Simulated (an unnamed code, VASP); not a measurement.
# One calculation of Mg5O, two programs

```
CELL_PARAMETERS angstrom
4.57273 0.00000 0.00000
-2.28636 3.96010 0.00000
0.00000 0.00000 4.90878
ATOMIC_POSITIONS crystal
Mg 0.00000 0.33177 0.00000
Mg 0.66823 0.66823 0.00000
Mg 0.33177 0.00000 0.00000
Mg 0.66667 0.33333 0.50000
Mg 0.33333 0.66667 0.50000
O 0.00000 0.00000 0.50000
```

Change from the starting cell: species swapped into the MgCd5 type (P-62m, No. 189).

Alike in both runs: task relaxation of cell and atoms; functional PBE; k mesh 6 × 6 × 4; occupations gaussian, width 0.1 eV; no spin polarisation.

|  | VASP | unnamed code |
| --- | --- | --- |
| version | VASP 6.6.1 | unnamed code |
| potentials or method | VASP PAW PBE potentials, release 64 (Mg, O), cutoff 600 eV | scalar-relativistic, plane waves, PAW |
| valence electrons in the cell | 16 | 56 |

```tsv
	VASP	unnamed code	unnamed code less VASP
gap on the k mesh at the Fermi level, each at its own relaxed structure (eV)	none	none	-
relaxed volume (Å³/atom)	19.17	21.11	+1.937
relaxed length of the cell vector where the two differ most in proportion (Å)	6.662	7.031	+0.3687
```

A gap of «none» marks a metal or a gap that the smearing closes. One of these differences is far larger than is usual between the two programs; its cause wasn't traced. VASP's potentials hold 16 valence electrons a cell and the unnamed code's 56, so a difference there can come from the potentials and not from the codes.

Noted on VASP's run: the volume moved by over 15 %.

How long it took:

|  | VASP | unnamed code |
| --- | --- | --- |
| wall time | not given | 203 s |
| run on | 1 core | 1 thread |
| processor | Intel Xeon 8259CL | Intel Xeon Platinum 8259CL (Skylake/Cascade Lake) |
| launch command | `mpirun -np 1 vasp_std > vasp.out` | `dft run input.yaml --threads 1 --pin off --max-ram 2560MiB --backend cpu --events-out ev --progress --plain --runs-dir out` |

Each run was timed once on a shared host, so it is rough. The unnamed code's time covers its whole relaxation, of 29 steps. The unnamed code was a development build. These times show the scale of the cost.
